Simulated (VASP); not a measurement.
# Al5InAs5P (an interface model) in VASP: a series of runs

The runs below take Al5InAs5P (an interface model) through single point, with PBEsol.

Everything below comes from runs of VASP 6.6.1. Logs are shortened: lines on timing, memory, paths and dates and some standing lists are left out, and cuts for length are marked.

## Step 1: The cell of the first run

The cell holds layers of an interface, 12 atoms: a = 4.156 Å, b = 4.156 Å, c = 16.550 Å, α = 90.00°, β = 90.00°, γ = 90.00°.

## Step 2: Single point, PBEsol

Input file INCAR:

```
PREC = Accurate
ENCUT = 400
EDIFF = 1E-6
ISMEAR = -1
SIGMA = 0.05
LREAL = F
LASPH = T
NELM = 120
ALGO = Normal
ISIF = 2
LWAVE = F
LCHARG = F
GGA = PS
NBANDS = 41
GGA_COMPAT = F
```

Input file KPOINTS:

```
Automatic mesh
0
Gamma
  6 6 1
```

Input file POSCAR:

```
Al5InAs5P
1.0
    2.9390050000      2.9390050000      0.0000000000
   -2.9390050000      2.9390050000      0.0000000000
    0.0000000000      0.0000000000     16.5498034619
In Al P As
1 5 1 5
Direct
    0.0000000000      0.0000000000      0.0098350000
    0.0000000000      0.0000000000      0.3383990000
    0.0000000000      0.0000000000      0.6680370000
    0.5000000000      0.5000000000      0.1742010000
    0.5000000000      0.5000000000      0.5032290000
    0.5000000000      0.5000000000      0.8329650000
    0.5000000000      0.0000000000      0.0995590000
    0.5000000000      0.0000000000      0.4208780000
    0.5000000000      0.0000000000      0.7505160000
    0.0000000000      0.5000000000      0.2561190000
    0.0000000000      0.5000000000      0.5856000000
    0.0000000000      0.5000000000      0.9139490000
```

Potentials or basis: VASP PAW PBE potentials, release 64 (In_d, Al, P, As).

Command:

```bash
$ cat potpaw_PBE.64/In_d/POTCAR potpaw_PBE.64/Al/POTCAR potpaw_PBE.64/P/POTCAR potpaw_PBE.64/As/POTCAR > POTCAR
$ mpirun -np 1 vasp_std > vasp.out
```

OUTCAR:

```text
PREC = Accurate
   ENCUT = 400
   EDIFF = 1E-6
   ISMEAR = -1
   LREAL = F
   LASPH = T
   NELM = 120
   ISIF = 2
   GGA = PS

 ion  position               nearest neighbor table
   1  0.000  0.000  0.010-   7 2.55   7 2.55  12 2.61  12 2.61
   2  0.000  0.000  0.338-  10 2.48  10 2.48   8 2.49   8 2.49
   3  0.000  0.000  0.668-  11 2.49  11 2.49   9 2.49   9 2.49
   4  0.500  0.500  0.174-   7 2.42   7 2.42  10 2.48  10 2.48
   5  0.500  0.500  0.503-   8 2.49   8 2.49  11 2.49  11 2.49
   6  0.500  0.500  0.833-  12 2.47  12 2.47   9 2.49   9 2.49
   7  0.500  0.000  0.100-   4 2.42   4 2.42   1 2.55   1 2.55
   8  0.500  0.000  0.421-   5 2.49   5 2.49   2 2.49   2 2.49
   9  0.500  0.000  0.751-   6 2.49   6 2.49   3 2.49   3 2.49
  10  0.000  0.500  0.256-   4 2.48   4 2.48   2 2.48   2 2.48
  11  0.000  0.500  0.586-   5 2.49   5 2.49   3 2.49   3 2.49
  12  0.000  0.500  0.914-   6 2.47   6 2.47   1 2.61   1 2.61

  LATTYP: Found a simple tetragonal cell.
 ALAT       =     4.1563807309
 C/A-ratio  =     3.9817823567

  Lattice vectors:

 A1 = (   2.9390050000,   2.9390050000,   0.0000000000)
 A2 = (  -2.9390050000,   2.9390050000,   0.0000000000)
 A3 = (   0.0000000000,   0.0000000000,  16.5498034619)

Analysis of symmetry for initial positions (statically):
=====================================================================
 Subroutine PRICEL returns:
 Original cell was already a primitive cell.

 Routine SETGRP: Setting up the symmetry group for a
 simple tetragonal supercell.

 Subroutine GETGRP returns: Found  4 space group operations
 (whereof  4 operations were pure point group operations)
 out of a pool of 16 trial point group operations.

The static configuration has the point symmetry C_2v.

Analysis of symmetry for dynamics (positions and initial velocities):
=====================================================================
 Subroutine PRICEL returns:
 Original cell was already a primitive cell.

 Routine SETGRP: Setting up the symmetry group for a
 simple tetragonal supercell.

 Subroutine GETGRP returns: Found  4 space group operations
 (whereof  4 operations were pure point group operations)
 out of a pool of 16 trial point group operations.

The dynamic configuration has the point symmetry C_2v.

 Subroutine INISYM returns: Found  4 space group operations
 (whereof  4 operations are pure point group operations),
 and found     1 'primitive' translations

----------------------------------------------------------------------------------------

                                     Primitive cell

  volume of cell :     285.9061

  direct lattice vectors                    reciprocal lattice vectors
     2.939005000  2.939005000  0.000000000     0.170125604  0.170125604  0.000000000
    -2.939005000  2.939005000  0.000000000    -0.170125604  0.170125604  0.000000000
     0.000000000  0.000000000 16.549803462     0.000000000  0.000000000  0.060423678

  length of vectors
     4.156380731  4.156380731 16.549803462     0.240593936  0.240593936  0.060423678

  position of ions in fractional coordinates (direct lattice)
     0.000000000  0.000000000  0.009835000
     0.000000000  0.000000000  0.338399000
     0.000000000  0.000000000  0.668037000
     0.500000000  0.500000000  0.174201000
     0.500000000  0.500000000  0.503229000
     0.500000000  0.500000000  0.832965000
     0.500000000  0.000000000  0.099559000
     0.500000000  0.000000000  0.420878000
     0.500000000  0.000000000  0.750516000
     0.000000000  0.500000000  0.256119000
     0.000000000  0.500000000  0.585600000
     0.000000000  0.500000000  0.913949000

  ion indices of the primitive-cell ions
   primitive index   ion index
                 1           1
                 2           2
                 3           3
                 4           4
                 5           5
                 6           6
                 7           7
                 8           8
                 9           9
                10          10
                11          11
                12          12

----------------------------------------------------------------------------------------

 KPOINTS: Automatic mesh

Automatic generation of k-mesh.
 Grid dimensions read from file:
 generate k-points for:    6    6    1

 Generating k-lattice:

  Cartesian coordinates                     Fractional coordinates (reciprocal lattice)
     0.028354267  0.028354267  0.000000000     0.166666667  0.000000000  0.000000000
    -0.028354267  0.028354267  0.000000000     0.000000000  0.166666667  0.000000000
     0.000000000  0.000000000  0.060423678     0.000000000  0.000000000  1.000000000

  Length of vectors
     0.040098989  0.040098989  0.060423678

  Shift w.r.t. Gamma in fractional coordinates (k-lattice)
     0.000000000  0.000000000  0.000000000

 Subroutine IBZKPT returns following result:
 ===========================================

 Found     16 irreducible k-points:

 Following reciprocal coordinates:
            Coordinates               Weight
  0.000000  0.000000  0.000000      1.000000
  0.166667  0.000000  0.000000      2.000000
  0.000000  0.166667  0.000000      2.000000
  0.333333  0.000000  0.000000      2.000000
  0.000000  0.333333  0.000000      2.000000
  0.500000  0.000000  0.000000      1.000000
[... 8 lines left out ...]
 -0.333333  0.500000  0.000000      2.000000
  0.500000  0.500000  0.000000      1.000000
   k-points           NKPTS =     16   k-points in BZ     NKDIM =     16   number of bands    NBANDS=     41
   number of dos      NEDOS =    301   number of ions     NIONS =     12
   total plane-waves  NPLWV =  84672
   dimension x,y,z NGX =    28 NGY =   28 NGZ =  108
   dimension x,y,z NGXF=    56 NGYF=   56 NGZF=  216
   ions per type =               1   5   1   5
   NGX,Y,Z   is equivalent  to a cutoff of  11.20, 11.20, 10.85 a.u.
   NGXF,Y,Z  is equivalent  to a cutoff of  22.40, 22.40, 21.70 a.u.
 SYSTEM =  unknown system
   PREC   = accura    normal or accurate (medium, high low for compatibility)
   ISTART =      0    job   : 0-new  1-cont  2-samecut
   ICHARG =      2    charge: 1-file 2-atom 10-const
   ISPIN  =      1    spin polarized calculation?
   LNONCOLLINEAR =      F non collinear calculations
   LSORBIT =      F    spin-orbit coupling
   LASPH  =      T    aspherical Exc in radial PAW
   ENCUT  =  400.0 eV  29.40 Ry    5.42 a.u.   6.78  6.78 26.99*2*pi/ulx,y,z
   NELM   =    120;   NELMIN=  2; NELMDL= -5     # of ELM steps
   EDIFF  = 0.1E-05   stopping-criterion for ELM
   LREAL  =      F    real-space projection
   EDIFFG = 0.1E-04   stopping-criterion for IOM
   NSW    =      0    number of steps for IOM
   IBRION =     -1    ionic relax: 0-MD 1-quasi-New 2-CG
   NFREE  =      0    steps in history (QN), initial steepest desc. (CG)
   ISIF   =      2    stress and relaxation
   ISYM   =      2    0-nonsym 1-usesym 2-fastsym
   POTIM  = 0.5000    time-step for ionic-motion
   TEBEG  =    0.0;   TEEND  =   0.0 temperature during run
   PSTRESS=    0.0 pullay stress
   NELECT =      58.0000    total number of electrons
   NUPDOWN=      -1.0000    fix difference up-down
   EMIN   =  10.00;   EMAX   =-10.00  energy-range for DOS
   EFERMI =   0.00;   METHOD = LEGACY
   ISMEAR =    -1;   SIGMA  =   0.05  broadening in eV -4-tet -1-fermi 0-gaus
   EFERMI_NEDOS =   21; number of points for ismear=-14 and -15
   IALGO  =     38    algorithm
   IMIX   =      4    mixing-type and parameters
     AMIX     =   0.40;   BMIX     =  1.00
     AMIX_MAG =   1.60;   BMIX_MAG =  1.00
  volume/ion in A,a.u.               =      23.83       160.78
  Fermi-wavevector in a.u.,A,eV,Ry     =   0.961929  1.817782 12.589570  0.925307
  Thomas-Fermi vector in A             =   2.091344
   LORBIT       =      0    0 simple, 1 ext, 2 COOP (PROOUT), +10 PAW based schemes
   GGA     = PS    functional components
   LHFCALC =     F    Hartree Fock is set to
   AEXX    =    0.0000 exact exchange contribution
   IVDW    =     0    specifies the selected vdW correction
   LEPSILON=     F    determine dielectric tensor
   LRPA    =     F    only Hartree local field effects (RPA)
 non-spin polarized calculation
  energy-cutoff  :      400.00
  volume of cell :      285.91
 maximum number of plane-waves:      5260
   NGX = 13   NGY = 13   NGZ = 53

 number of electron      57.9999993 magnetization

 Free energy of the ion-electron system (eV)
  ---------------------------------------------------
  ext. energy  EPLUGINS =         0.00000000
  ---------------------------------------------------
  free energy    TOTEN  =       -59.37000033 eV

  energy without entropy =      -59.36999952  energy(sigma->0) =      -59.36999993

 E-fermi :   4.4383     XC(G=0):  -9.1308

 val. band max:        3.8565174262   @ k =   0.0000   0.0000   0.0000
 cond. band min:       5.0097747125   @ k =   0.0000   0.0000   0.0000
 fundamental gap:      1.1532572862
 Fermi energy:         4.4382538413

 k-point     1 :       0.0000    0.0000    0.0000
  band No.  band energies     occupation
      1     -10.2839      2.00000
      2     -10.1403      2.00000
      3     -10.1390      2.00000
      4     -10.0686      2.00000
      5     -10.0355      2.00000
      6      -7.8997      2.00000
[... 33 lines left out ...]
     40       7.3812      0.00000
     41       7.9377      0.00000

 k-point     2 :       0.1667    0.0000    0.0000
  band No.  band energies     occupation
      1     -10.2716      2.00000
      2     -10.1579      2.00000
      3     -10.1395      2.00000
      4     -10.0628      2.00000
      5     -10.0405      2.00000
      6      -7.7308      2.00000
[... 605 lines left out ...]
     40       9.0712      0.00000
     41       9.1088      0.00000

 k-point    16 :       0.5000    0.5000    0.0000
  band No.  band energies     occupation
      1     -10.2538      2.00000
      2     -10.2374      2.00000
      3     -10.0869      2.00000
      4     -10.0811      2.00000
      5     -10.0339      2.00000
      6      -6.1413      2.00000
[... 33 lines left out ...]
     40       8.1462      0.00000
     41       8.2714      0.00000

------------------------ aborting loop because EDIFF is reached ----------------------------------------

  FORCE on cell =-STRESS in cart. coord.  units (eV):
  Direction    XX          YY          ZZ          XY          YZ          ZX
  --------------------------------------------------------------------------------------
  -------------------------------------------------------------------------------------
  Total       -4.6773840     -4.6773840      0.2835561      0.1890452      0.0000000      0.0000000
  in kB      -26.2113941    -26.2113941      1.5890080      1.0593826      0.0000000      0.0000000
  external PRESSURE =     -16.9445934 kB  Pullay stress =       0.0000000 kB

 VOLUME and BASIS-vectors are now :
 -----------------------------------------------------------------------------
  energy-cutoff  :      400.00
  volume of cell :      285.91
      direct lattice vectors                 reciprocal lattice vectors
     2.939005000  2.939005000  0.000000000     0.170125604  0.170125604  0.000000000
    -2.939005000  2.939005000  0.000000000    -0.170125604  0.170125604  0.000000000
     0.000000000  0.000000000 16.549803462     0.000000000  0.000000000  0.060423678

 POSITION                                       TOTAL-FORCE (eV/Angst)
 -----------------------------------------------------------------------------------
      0.00000      0.00000      0.16277         0.000000      0.000000      0.001679
      0.00000      0.00000      5.60044        -0.000000     -0.000000     -0.000433
      0.00000      0.00000     11.05588        -0.000000     -0.000000      0.001156
      0.00000      2.93900      2.88299        -0.000000     -0.000000     -0.020421
      0.00000      2.93900      8.32834        -0.000000     -0.000000     -0.000092
      0.00000      2.93900     13.78541         0.000000      0.000000     -0.004038
      1.46950      1.46950      1.64768         0.000000     -0.000000      0.009122
      1.46950      1.46950      6.96545        -0.000000     -0.000000      0.001163
      1.46950      1.46950     12.42089        -0.000000     -0.000000      0.001379
     -1.46950      1.46950      4.23872        -0.000000     -0.000000     -0.000147
     -1.46950      1.46950      9.69156        -0.000000     -0.000000      0.000732
     -1.46950      1.46950     15.12568        -0.000000     -0.000000      0.009900
 -----------------------------------------------------------------------------------
    total drift:                                0.000000     -0.000000     -0.000643

  FREE ENERGIE OF THE ION-ELECTRON SYSTEM (eV)
  ---------------------------------------------------
  free  energy   TOTEN  =       -59.3700003329 eV

  energy  without entropy=      -59.3699995234  energy(sigma->0) =      -59.36999993
```

Wall time 2.1 min (1 thread of Intel Xeon (Emerald Rapids), shared host); peak memory 0.35 GiB.

What came out:

```
Free energy            : -59.3700 eV
Pressure               : -1.7 GPa
Largest force          : 0.020 eV/Å
Band gap on the k mesh : 1.15 eV
```

Forces in eV/Å, atoms in the order of the input:
```
In   0.000  0.000  0.002
Al   0.000  0.000  0.000
Al   0.000  0.000  0.001
Al   0.000  0.000 -0.020
Al   0.000  0.000  0.000
Al   0.000  0.000 -0.004
P    0.000  0.000  0.009
As   0.000  0.000  0.001
As   0.000  0.000  0.001
As   0.000  0.000  0.000
As   0.000  0.000  0.001
As   0.000  0.000  0.010
```

Stress tensor (GPa, compression positive):
```
-2.62  0.11  0.00
 0.11 -2.62  0.00
 0.00  0.00  0.16
```

Levels at points of the mesh, in eV from the valence-band top:
```
           k point  band 27  band 28  band 29  band 30  band 31  band 32
(0.00, 0.00, 0.00)    -0.17    -0.09     0.00     1.15     1.35     1.50
(0.50, 0.00, 0.00)    -1.16    -1.16    -0.54     1.98     2.07     2.17
(0.00, 0.50, 0.00)    -1.17    -1.16    -1.02     2.05     2.11     2.17
(0.50, 0.50, 0.00)    -2.10    -2.04    -2.01     1.36     1.51     2.06
```

Caveat: the PAW data sets were made with another functional, which shifts forces and pressure a little; spin-orbit coupling is left out, which moves the levels of the heavy elements.

## Step 3: Single point, PBEsol

This run uses another cell than the first one, of 24.10 Å³/atom.

Input file INCAR:

```
PREC = Accurate
ENCUT = 400
EDIFF = 1E-6
ISMEAR = -1
SIGMA = 0.05
LREAL = False
LASPH = True
NELM = 120
ALGO = Normal
ISIF = 2
LWAVE = False
LCHARG = True
GGA = PS
LELF = True
LVHAR = True
NBANDS = 41
GGA_COMPAT = False
```

Input file KPOINTS:

```
regular mesh
0
Gamma
  6 6 1
```

Input file POSCAR:

```
Al5InAs5P
1.0
    2.9390050000      2.9390050000      0.0000000000
   -2.9390050000      2.9390050000      0.0000000000
    0.0000000000      0.0000000000     16.7419170000
In Al P As
1 5 1 5
Direct
    0.0000000000      0.0000000000      0.0000000000
    0.0000000000      0.0000000000      0.3404380000
    0.0000000000      0.0000000000      0.6702190000
    0.5000000000      0.5000000000      0.1755480000
    0.5000000000      0.5000000000      0.5053290000
    0.5000000000      0.5000000000      0.8351100000
    0.5000000000      0.0000000000      0.0877740000
    0.5000000000      0.0000000000      0.4228830000
    0.5000000000      0.0000000000      0.7526640000
    0.0000000000      0.5000000000      0.2579930000
    0.0000000000      0.5000000000      0.5877740000
    0.0000000000      0.5000000000      0.9175550000
```

Potentials or basis: VASP PAW PBE potentials, release 64 (In_d, Al, P, As).

Command:

```bash
$ cat potpaw_PBE.64/In_d/POTCAR potpaw_PBE.64/Al/POTCAR potpaw_PBE.64/P/POTCAR potpaw_PBE.64/As/POTCAR > POTCAR
$ mpirun -np 1 vasp_std > vasp.out
```

Wall time 2.5 min (1 thread of Intel Xeon (Emerald Rapids), shared host); peak memory 0.35 GiB.

It converged, with:

```
Free energy            : -59.0792 eV
Pressure               : -2.0 GPa
Largest force          : 1.446 eV/Å
Band gap on the k mesh : 1.10 eV
```

Forces in eV/Å, atoms in the order of the input:
```
In   0.000  0.000  1.344
Al   0.000  0.000 -0.004
Al   0.000  0.000  0.004
Al   0.000  0.000 -1.064
Al   0.000  0.000  0.000
Al   0.000  0.000 -0.038
P    0.000  0.000  1.248
As   0.000  0.000  0.001
As   0.000  0.000  0.013
As   0.000  0.000 -0.055
As   0.000  0.000 -0.004
As   0.000  0.000 -1.446
```

Stress tensor (GPa, compression positive):
```
-2.72 -0.36  0.00
-0.36 -2.72  0.00
 0.00  0.00 -0.54
```

Levels at points of the mesh, in eV from the valence-band top:
| k point | band 26 | band 27 | band 28 | band 29 | band 30 | band 31 | band 32 | band 33 |
| --- | --- | --- | --- | --- | --- | --- | --- | --- |
| (0.00, 0.00, 0.00) | -0.93 | -0.19 | -0.18 | 0.00 | 1.10 | 1.23 | 1.51 | 1.65 |
| (0.50, 0.00, 0.00) | -1.26 | -1.20 | -1.04 | -0.98 | 2.01 | 2.03 | 2.10 | 2.13 |
| (0.00, 0.50, 0.00) | -1.27 | -1.25 | -1.24 | -0.82 | 2.01 | 2.04 | 2.06 | 2.11 |
| (0.50, 0.50, 0.00) | -2.18 | -2.16 | -2.13 | -2.13 | 1.30 | 1.43 | 2.18 | 2.24 |

Caveat: the PAW data sets were made with another functional, which shifts forces and pressure a little; spin-orbit coupling is left out, which moves the levels of the heavy elements.
